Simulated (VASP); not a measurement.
Write the native input for VASP 6.6.1 that does the following.

```
Task                   : single point
Functional             : PBE
Potentials or basis    : VASP PAW PBE potentials, release 64 (Nb_sv, N)
Cutoff                 : 520 eV
k mesh                 : 3 × 8 × 1
Occupations            : gaussian, width 0.1 eV
Spin                   : no spin polarisation
Dipole correction      : yes
Further INCAR settings : LREAL = Auto; ALGO = Normal; EDIFF = 1e-07; NBANDS = 206
```

The structure of NbN lies in POSCAR:

```
NbN
1.0
   13.2646291963      0.0000000000      0.0000000000
    0.0000000000      4.4215430654      0.0000000000
    0.0000000000      0.0000000000     18.6323145981
Nb N
20 20
Direct
    0.1666666667      0.0000000000      0.0805052959
    0.1545113298      0.5000000000      0.1949343721
    0.0121553368      0.0000000000      0.1949343721
    0.0000000000      0.5000000000      0.0805052959
    0.5000000000      0.0000000000      0.0805052959
    0.4918439049      0.5000000000      0.1976587136
    0.3419500306      0.0000000000      0.1971647647
    0.3333333333      0.5000000000      0.0805052959
    0.8333333333      0.0000000000      0.0805052959
    0.8247166360      0.5000000000      0.1971647647
    0.6748227617      0.0000000000      0.1976587136
    0.6666666667      0.5000000000      0.0805052959
    0.1847001700      0.0000000000      0.3202566408
   -0.0180335033      0.5000000000      0.3202566408
    0.5003711602      0.0000000000      0.3076284801
    0.3447778931      0.5000000000      0.3076788536
    0.8218887736      0.0000000000      0.3076788536
    0.6662955065      0.5000000000      0.3076284801
    0.1546151580      0.5000000000      0.4230194535
    0.0120515086      0.0000000000      0.4230194535
    0.0000000000      0.0000000000      0.0805052959
   -0.0114449295      0.5000000000      0.1960888534
    0.1781115962      0.0000000000      0.1960888534
    0.1666666667      0.5000000000      0.0805052959
    0.3333333333      0.0000000000      0.0805052959
    0.3216740254      0.5000000000      0.1940156667
    0.5113760086      0.0000000000      0.1953393138
    0.5000000000      0.5000000000      0.0805052959
    0.6666666667      0.0000000000      0.0805052959
    0.6552906581      0.5000000000      0.1953393138
    0.8449926413      0.0000000000      0.1940156667
    0.8333333333      0.5000000000      0.0805052959
   -0.0009145753      0.0000000000      0.3138767496
    0.1675812419      0.5000000000      0.3138767496
    0.3414886742      0.0000000000      0.3224344695
    0.5045014781      0.5000000000      0.3247801762
    0.6621651886      0.0000000000      0.3247801762
    0.8251779924      0.5000000000      0.3224344695
    0.0012492561      0.5000000000      0.4368929036
    0.1654174105      0.0000000000      0.4368929036
```

The input as run:

INCAR

```
PREC     = Accurate       # precision mode
ENCUT    = 520            # plane-wave cutoff, eV
EDIFF    = 1E-7           # SCF threshold, eV
ISMEAR   = 0              # smearing method
SIGMA    = 0.1            # smearing width, eV
LREAL    = Auto         
LASPH    = True           # aspherical terms in the spheres
NELM     = 80             # most SCF steps
ALGO     = Normal         # electronic algorithm
ISIF     = 2              # what is computed and relaxed
LWAVE    = False          # write WAVECAR
LCHARG   = False          # write CHGCAR
LDIPOL   = True         
IDIPOL   = 3            
DIPOL    = 0.5 0.5 0.221
GGA      = PE             # functional
NBANDS   = 206            # bands
LUSENCCL = False
```

KPOINTS

```
Automatic mesh
0
Gamma
  3 8 1
```

Potentials or basis: VASP PAW PBE potentials, release 64 (Nb_sv, N).

Launch:

```sh
$ cat potpaw_PBE.64/Nb_sv/POTCAR potpaw_PBE.64/N/POTCAR > POTCAR
$ mpirun -np 1 vasp_std > vasp.out
```

It gave:

```yaml
Largest_force: 1.900 eV/Å
Band_gap_on_the_k_mesh: zero (bands 180 and 181 overlap by 0.99 eV)
```

Run time: 6.7 min on 1 × NVIDIA H100 80GB with 1 thread of Intel(R) Xeon(R) Platinum 8481C CPU @ 2.70GHz (Sapphire Rapids), with other jobs on the host, peak memory 2.6 GiB.
